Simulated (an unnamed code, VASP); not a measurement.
## One calculation of MoSeS, two programs

```xyz
3
Lattice="3.2512 0.0000 0.0000 -1.6256 2.8156 0.0000 0.0000 0.0000 19.2319" Properties=species:S:1:pos:R:3 pbc="T T T"
Mo    0.0000    0.0000    9.7038
Se    0.0000    1.8771    8.0000
S     0.0000    1.8771   11.2319
```

Alike in both runs: task single point; functional PBE; k mesh 12 × 12 × 1; occupations gaussian, width 0.02 eV; no spin polarisation.

|  | VASP | unnamed code |
| --- | --- | --- |
| version | VASP 6.6.1 | unnamed code |
| potentials or method | VASP PAW PBE potentials, release 64 (Mo_sv, Se, S), cutoff 400 eV | plane-wave PAW, scalar-relativistic |
| valence electrons in the cell | 26 | 36 |

VASP gave:

- gap on the k mesh at the Fermi level (eV): 1.56
- rms of the force components (eV/Å): 0.019

Task: What did the unnamed code give for the same quantities?

Result: gap on the k mesh at the Fermi level (eV): 1.56; rms of the force components (eV/Å): 0.000.

Atom by atom the forces differ by 0.019 eV/Å (rms over components). VASP's potentials hold 26 valence electrons a cell and the unnamed code's 36, so a difference there can come from the potentials and not from the codes.

Time and hardware:

|  | VASP | unnamed code |
| --- | --- | --- |
| wall time | not given | 1 s |
| run on | 1 core | 8 threads |
| processor | Intel Xeon Platinum 8488C (Sapphire Rapids) | AMD EPYC 9R45 (Zen 5) |
| launch command | `mpirun -np 1 vasp_std > vasp.out` | `dft run input.yaml --threads 8 --pin off --max-ram 22528MiB --backend cpu --events-out ev --progress --plain --runs-dir out` |

Each run was timed once on a shared host, so it is rough. A time includes anything else that the run computed. The unnamed code was a development build.
